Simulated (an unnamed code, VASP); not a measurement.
In2Sb: VASP beside the unnamed code

The input INCAR:

```
SYSTEM = In2Sb
PREC = Accurate
ENCUT = 500
EDIFF = 1E-6
ISMEAR = 0
SIGMA = 0.1
LREAL = .FALSE.
LASPH = .TRUE.
NELM = 120
ALGO = Normal
ISIF = 2
LWAVE = .FALSE.
LCHARG = .FALSE.
GGA = PS
NBANDS = 40
GGA_COMPAT = .FALSE.
```

Contents of KPOINTS:

```
Automatic mesh
0
G
  18 18 12
  0 0 0
```

POSCAR

```
In2Sb
1.0
    5.3799042018      0.0000000000      0.0000000000
   -2.6899521009      4.6591337087      0.0000000000
    0.0000000000      0.0000000000      6.7225520000
In Sb
4 2
Direct
    0.6666666667      0.3333333333      0.2500000000
    0.3333333333      0.6666666667      0.7500000000
    0.0000000000      0.0000000000      0.5000000000
    0.0000000000      0.0000000000      0.0000000000
    0.6666666667      0.3333333333      0.7500000000
    0.3333333333      0.6666666667      0.2500000000
```

Input for the unnamed code:

```yaml
crystal:
  lattice:
    - [5.3799042018, 0.0, 0.0]
    - [-2.6899521009, 4.6591337087, 0.0]
    - [0.0, 0.0, 6.722552]
  atoms:
    - { symbol: In, position: [0.6666666667, 0.3333333333, 0.25] }
    - { symbol: In, position: [0.3333333333, 0.6666666667, 0.75] }
    - { symbol: In, position: [0.0, 0.0, 0.5] }
    - { symbol: In, position: [0.0, 0.0, 0.0] }
    - { symbol: Sb, position: [0.6666666667, 0.3333333333, 0.75] }
    - { symbol: Sb, position: [0.3333333333, 0.6666666667, 0.25] }
basis:
  ecutwfc: 420
kpoints:
  mp_grid: { grid: [18, 18, 12] }
hamiltonian:
  xc: pbesol
scf:
  occupations: { method: gaussian, width: 0.1 }
output:
  forces: true
  stress: true
  eigenvalues: true
```

Alike in both runs: task single point; functional PBEsol; k mesh 18 × 18 × 12; occupations gaussian, width 0.1 eV; no spin polarisation.

|  | VASP | unnamed code |
| --- | --- | --- |
| version | VASP 6.6.1 | unnamed code |
| potentials or method | VASP PAW PBE potentials, release 64 (In_d, Sb) | scalar-relativistic, plane waves, PAW |
| plane-wave cutoff (eV) | 500 | 420 |
| valence electrons in the cell | 62 | 82 |

The unnamed code gave:

```
gap on the k mesh at the Fermi level (eV)                     : none
pressure (GPa)                                                : -2.6
traceless stress, the component that is largest in VASP (GPa) : -0.80
```

**Question.** Which values does VASP return?

**Answer.** gap on the k mesh at the Fermi level (eV): none; pressure (GPa): -2.6; traceless stress, the component that is largest in VASP (GPa): -0.81.

VASP's potentials were made for PBE, not for PBEsol. A gap of «none» marks a metal or a gap that the smearing closes. VASP's potentials hold 62 valence electrons a cell and the unnamed code's 82, so a difference there can come from the potentials and not from the codes.

Neither program's run includes spin-orbit coupling.

Time and hardware:

|  | VASP | unnamed code |
| --- | --- | --- |
| wall time | not given | 63 s |
| run on | 1 core | 1 thread |
| processor | Intel Xeon Platinum 8259CL (Skylake/Cascade Lake) | virtual AMD Turin (Zen 5) |
| launch command | `mpirun -np 1 vasp_std > vasp.out` | `dft run input.yaml --threads 1 --pin off --max-ram 2560MiB --backend cpu --events-out ev --progress --plain --runs-dir out` |

Each run was timed once on a shared host, so it is rough. A time includes anything else that the run computed. The unnamed code was a development build. These times show the scale of the cost.
